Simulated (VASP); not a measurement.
A run of VASP 6.6.1 is set up as follows.

Contents of POSCAR:

```
Hf7MgO15
1.0
   -0.8929106200      5.2124939800      5.2775973300
    4.2687115500      0.0000000000      5.2725637200
    5.1616221700      5.2124939800     -0.0050336100
Hf Mg O
7 1 15
Direct
    0.4472847000      0.2651450600      0.0057373900
    0.9586817800      0.7573052800      0.5001394900
    0.0185859200      0.7776235100      0.9411116900
    0.5109716900      0.3029161300      0.4332835500
    0.0704936700      0.2192271200      0.4904630500
    0.5564001000      0.7247752200      0.9971111000
    0.9891735900      0.2217265500      0.0548254200
    0.4648090300      0.7120214400      0.5590263500
    0.1299846500      0.8507431300      0.6075955900
    0.6397595700      0.3392831400      0.1007272200
    0.1070939300      0.4107675500      0.1443855200
    0.7580932600      0.6118570500      0.5723036900
    0.3595271000      0.6659851100      0.8975549400
    0.8506662900      0.1559937900      0.4059512600
    0.4010296700      0.0812109300      0.3976757100
    0.8939553300      0.5885019500      0.8730639700
    0.3020400100      0.0300482400      0.0458614900
    0.0325104200      0.1411699600      0.7990068600
    0.5317169900      0.6247360000      0.2982082700
    0.1946068600      0.4740030800      0.4495155000
    0.6970187500      0.9686842100      0.9482651200
    0.4544411800      0.3590325400      0.7025405100
    0.9588418400      0.8854714800      0.1896512600
```

The input INCAR.step1:

```
ALGO = Normal
EDIFF = 1E-5
ENCUT = 580
GGA = PE
GGA_COMPAT = F
ISMEAR = -1
LASPH = T
LCHARG = F
LREAL = F
LWAVE = T
NBANDS = 98
NELM = 120
PREC = Accurate
SIGMA = 0.01
```

The input INCAR.step2:

```
ALGO = Normal
EDIFF = 1E-6
ENCUT = 580
GGA_COMPAT = F
ISIF = 2
ISMEAR = -1
ISTART = 1
LASPH = T
LCHARG = T
LELF = T
LMIXTAU = T
LREAL = F
LVHAR = T
LWAVE = F
METAGGA = R2SCAN
NBANDS = 98
NELM = 120
PREC = Accurate
SIGMA = 0.01
```

File KPOINTS:

```
Automatic mesh
0
Gamma
  1 1 1
  0.25 0.25 0.25
```

Potentials or basis: VASP PAW PBE potentials, release 64 (Hf_pv, Mg, O).

Launch:

```console
$ cat potpaw_PBE.64/Hf_pv/POTCAR potpaw_PBE.64/Mg/POTCAR potpaw_PBE.64/O/POTCAR > POTCAR
$ cp INCAR.step1 INCAR
$ mpirun -np 1 vasp_std > vasp.out
$ cp INCAR.step2 INCAR
$ mpirun -np 1 vasp_std > vasp.out
```

Question: Estimate the largest force.

Answer: 0.410 eV/Å.

Question: What does it give for the pressure?

Answer: -8.9 GPa.

Stress tensor (GPa, compression positive):
```
 -8.74  -1.33  -1.07
 -1.33  -6.89  -3.11
 -1.07  -3.11 -11.11
```

Caveat: the k points lie up to 0.55 Å⁻¹ apart; the PAW data sets were made with another functional, which shifts forces and pressure a little.

The r2SCAN single point behind this (23 atoms in its input) took 11 min (wall time) on one MPI rank of Intel Xeon 8481C. The host was shared, so the time is rough.
